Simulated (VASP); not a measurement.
Write the native input for VASP 6.6.1 that does the following.

| Item | Value |
| --- | --- |
| Task | single point |
| Functional | r2SCAN |
| Potentials or basis | VASP PAW PBE potentials, release 64 (Cr_pv, O) |
| Cutoff | 520 eV |
| k mesh | 12 × 12 × 1 |
| Occupations | gaussian, width 0.1 eV |
| Spin | no spin polarisation |
| Dipole correction | no |
| Further INCAR settings | ALGO = Normal; EDIFF = 1e-06; NBANDS = 46 |

The system is CrO2, a slab with vacuum.

```
CELL_PARAMETERS angstrom
2.59857 0.00000 0.00000
-1.29928 2.25043 0.00000
0.00000 0.00000 22.78329
ATOMIC_POSITIONS crystal
Cr 0.66667 0.33333 0.65972
Cr 0.33333 0.66667 0.88316
Cr 0.33333 0.66667 0.43630
O 0.66667 0.33333 0.93339
O 0.66667 0.33333 0.48654
O 0.33333 0.66667 0.70995
O 0.66667 0.33333 0.83292
O 0.66667 0.33333 0.38607
O 0.33333 0.66667 0.60949
```

One way to write it, as run:

POSCAR

```
CrO2
1.0
    2.5985683512      0.0000000000      0.0000000000
   -1.2992841756      2.2504262056      0.0000000000
    0.0000000000      0.0000000000     22.7832870169
Cr O
3 6
Direct
    0.6666666667      0.3333333333      0.6597175490
    0.3333333333      0.6666666667      0.8831571319
    0.3333333333      0.6666666667      0.4363032863
    0.6666666667      0.3333333333      0.9333928763
    0.6666666667      0.3333333333      0.4865366429
    0.3333333333      0.6666666667      0.7099489396
    0.6666666667      0.3333333333      0.8329239183
    0.6666666667      0.3333333333      0.3860675844
    0.3333333333      0.6666666667      0.6094860612
```

INCAR.step1

```
ALGO = Normal ; EDIFF = 1E-4
ENCUT = 520 ; GGA = PE
ISMEAR = 0 ; LASPH = True
LCHARG = False ; LREAL = False
LWAVE = True ; NBANDS = 46
NELM = 100 ; PREC = Accurate
SIGMA = 0.1
```

INCAR.step2

```
ALGO = Normal ; EDIFF = 1E-6
ENCUT = 520 ; ISIF = 2
ISMEAR = 0 ; ISTART = 1
LASPH = True ; LCHARG = False
LMIXTAU = True ; LREAL = False
LWAVE = False ; METAGGA = R2SCAN
NBANDS = 46 ; NELM = 100
PREC = Accurate ; SIGMA = 0.1
```

KPOINTS

```
k-points
0
Gamma
  12 12 1
```

Potentials or basis: VASP PAW PBE potentials, release 64 (Cr_pv, O).

Launch:

```console
$ cat potpaw_PBE.64/Cr_pv/POTCAR potpaw_PBE.64/O/POTCAR > POTCAR
$ cp INCAR.step1 INCAR
$ mpirun -np 1 vasp_std > vasp.out
$ cp INCAR.step2 INCAR
$ mpirun -np 1 vasp_std > vasp.out
```

It gave:

- Largest force: 0.196 eV/Å
- Band gap on the k mesh: 0.24 eV (least direct gap 1.64 eV)

Caveat: there is no dipole correction, which matters where the two faces differ; the PAW data sets were made with another functional, which shifts forces and pressure a little; the run has no spin polarisation.

Wall time 7.1 min on 1 thread of Intel(R) Xeon(R) 6975P-C (Granite Rapids), with other jobs on the host, peak memory 0.32 GiB.
